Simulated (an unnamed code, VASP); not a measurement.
Al3GaN4 in VASP and in the unnamed code

File POSCAR:

```
Al3GaN4
1.0
   -5.0380822009      0.0000000000     -0.0000609628
    0.0000000000     -3.1249488261      0.0000000000
   -2.5256225852      0.0000000000     10.8207554797
Al Ga N
6 2 8
Direct
    0.1456395694      0.5000000000      0.7082775373
    0.3956395694      0.5000000000      0.2082775373
    0.9782811450      0.5000000000      0.0421009685
    0.7282811451      0.5000000000      0.5421009685
    0.6037595582      1.0000000000      0.7904722320
    0.8537595582      1.0000000000      0.2904722320
    0.0216291965      1.0000000000      0.9577522322
    0.2716291965      1.0000000000      0.4577522322
    0.4103887682      1.0000000000      0.9578085062
    0.6603887682      1.0000000000      0.4578085062
    0.5232163375      0.5000000000      0.7082161458
    0.7732163375      0.5000000000      0.2082161458
    0.3520911491      0.5000000000      0.0449905032
    0.1020911491      0.5000000000      0.5449905032
   -0.0172049741      1.0000000000      0.7875823748
    0.2327950259      1.0000000000      0.2875823748
```

INCAR.step1

```
SYSTEM = Al3GaN4
ALGO     = Normal         ! electronic algorithm
EDIFF    = 1E-4           ! SCF threshold, eV
ENCUT    = 520            ! plane-wave cutoff, eV
GGA      = PE             ! functional
ISMEAR   = 0              ! smearing method
LASPH    = .True.         ! aspherical terms in the spheres
LCHARG   = .False.        ! write CHGCAR
LREAL    = Auto         
LWAVE    = .True.         ! write WAVECAR
NBANDS   = 56             ! bands
NELM     = 80             ! most SCF steps
PREC     = Accurate       ! precision mode
SIGMA    = 0.05           ! smearing width, eV
```

File INCAR.step2:

```
SYSTEM = Al3GaN4
ALGO     = Normal         ! electronic algorithm
EDIFF    = 1E-6           ! SCF threshold, eV
ENCUT    = 520            ! plane-wave cutoff, eV
ISIF     = 2              ! what is computed and relaxed
ISMEAR   = 0              ! smearing method
ISTART   = 1            
LASPH    = .True.         ! aspherical terms in the spheres
LCHARG   = .True.         ! write CHGCAR
LELF     = .True.         ! ELF
LMIXTAU  = .True.       
LREAL    = Auto         
LVHAR    = .True.       
LWAVE    = .False.        ! write WAVECAR
METAGGA  = R2SCAN         ! meta-GGA
NBANDS   = 56             ! bands
NELM     = 80             ! most SCF steps
PREC     = Accurate       ! precision mode
SIGMA    = 0.05           ! smearing width, eV
```

Contents of KPOINTS:

```
k-points
0
Gamma
  5 7 2
  0 0 0
```

Input for the unnamed code:

```yaml
crystal:
  lattice:
    - [-5.0380822009, 0.0, -6.09628e-05]
    - [0.0, -3.1249488261, 0.0]
    - [-2.5256225852, 0.0, 10.8207554797]
  atoms:
    - { symbol: Al, position: [0.1456395694, 0.5, 0.7082775373] }
    - { symbol: Al, position: [0.3956395694, 0.5, 0.2082775373] }
    - { symbol: Al, position: [0.978281145, 0.5, 0.0421009685] }
    - { symbol: Al, position: [0.7282811451, 0.5, 0.5421009685] }
    - { symbol: Al, position: [0.6037595582, 1.0, 0.790472232] }
    - { symbol: Al, position: [0.8537595582, 1.0, 0.290472232] }
    - { symbol: Ga, position: [0.0216291965, 1.0, 0.9577522322] }
    - { symbol: Ga, position: [0.2716291965, 1.0, 0.4577522322] }
    - { symbol: "N", position: [0.4103887682, 1.0, 0.9578085062] }
    - { symbol: "N", position: [0.6603887682, 1.0, 0.4578085062] }
    - { symbol: "N", position: [0.5232163375, 0.5, 0.7082161458] }
    - { symbol: "N", position: [0.7732163375, 0.5, 0.2082161458] }
    - { symbol: "N", position: [0.3520911491, 0.5, 0.0449905032] }
    - { symbol: "N", position: [0.1020911491, 0.5, 0.5449905032] }
    - { symbol: "N", position: [-0.0172049741, 1.0, 0.7875823748] }
    - { symbol: "N", position: [0.2327950259, 1.0, 0.2875823748] }
basis:
  ecutwfc: 500
kpoints:
  mp_grid: { grid: [5, 7, 2] }
hamiltonian:
  xc: r2scan
scf:
  occupations: { method: gaussian, width: 0.05 }
output:
  forces: true
  stress: true
  eigenvalues: true
```

Alike in both runs: task single point; functional r2SCAN; k mesh 5 × 7 × 2; occupations gaussian, width 0.05 eV; no spin polarisation.

```csv
,VASP,unnamed code
version,VASP 6.6.1,unnamed code
potentials or method,"VASP PAW PBE potentials, release 64 (Al, Ga_d, N)","scalar-relativistic, plane waves, PAW"
plane-wave cutoff (eV),520,500
valence electrons in the cell,84,84
```

The unnamed code gave:

```
gap on the k mesh at the Fermi level (eV)                     : 1.55
least direct gap on the mesh (eV)                             : 1.56
pressure (GPa)                                                : 18.0
traceless stress, the component that is largest in VASP (GPa) : 17.01
rms of the force components (eV/Å)                            : 3.286
```

Question: Which values does VASP return?

Answer: gap on the k mesh at the Fermi level (eV): 1.56; least direct gap on the mesh (eV): 1.57; pressure (GPa): 18.2; traceless stress, the component that is largest in VASP (GPa): 17.40; rms of the force components (eV/Å): 3.330.

VASP's potentials were made for PBE, not for r2SCAN. Atom by atom the forces differ by 0.052 eV/Å (rms over components).

Time and hardware:

- unnamed code: 29 s of wall time on 2 threads of an Arm Neoverse V1, started by `dft run input.yaml --threads 2 --pin off --max-ram 5120MiB --backend cpu --events-out ev --progress --plain --runs-dir out`.

Each time is that of a single run on a host shared with other jobs, which can slow it. A time includes anything else that the run computed. The unnamed code was a development build.
